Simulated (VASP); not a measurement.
A run of VASP 6.6.1:

Contents of POSCAR:

```
BP
1.0
    3.2175800203      0.0000000000      0.0000000000
   -1.6087900101      2.7865060363      0.0000000000
    0.0000000000      0.0000000000     21.4000000000
B P
1 1
Direct
    0.3333333333      0.6666666667      0.6585048832
    0.0000000000      0.0000000000      0.6581721378
```

Contents of INCAR.step1:

```
SYSTEM = BP
PREC = Accurate ; ENCUT = 420
EDIFF = 1E-5 ; ISMEAR = 0
SIGMA = 0.04 ; LREAL = .False.
LASPH = .True. ; NELM = 120
ALGO = Normal ; ISIF = 2
LWAVE = .True. ; LCHARG = .False.
LDIPOL = .True. ; IDIPOL = 3
DIPOL = 0.5 0.5 0.658 ; NBANDS = 11
GGA = PE ; GGA_COMPAT = .False.
NELMDL = -8
```

File INCAR.step2:

```
SYSTEM = BP
PREC = Accurate ; ENCUT = 420
EDIFF = 1E-6 ; ISMEAR = 0
SIGMA = 0.04 ; LREAL = .False.
LASPH = .True. ; NELM = 120
ALGO = Normal ; ISIF = 2
LWAVE = .False. ; LCHARG = .False.
LDIPOL = .True. ; IDIPOL = 3
DIPOL = 0.5 0.5 0.658 ; GGA = PE
LHFCALC = .True. ; HFSCREEN = 0.2079
PRECFOCK = Normal ; NBANDS = 11
ISTART = 1 ; GGA_COMPAT = .False.
```

The input KPOINTS:

```
regular mesh
0
Gamma
  6 6 1
  0 0 0
```

Potentials or basis: VASP PAW PBE potentials, release 64 (B, P).

Run with:

```bash
$ cat potpaw_PBE.64/B/POTCAR potpaw_PBE.64/P/POTCAR > POTCAR
$ cp INCAR.step1 INCAR
$ mpirun -np 1 vasp_std > vasp.out
$ cp INCAR.step2 INCAR
$ mpirun -np 1 vasp_std > vasp.out
```

Hardware: 1 thread of Intel Xeon 8259CL, with other jobs on the host.

How long does it take, and how much memory?

Wall time 8.1 min on 1 thread of Intel Xeon 8259CL (shared host), peak memory 0.38 GiB. Counts: k points 7.
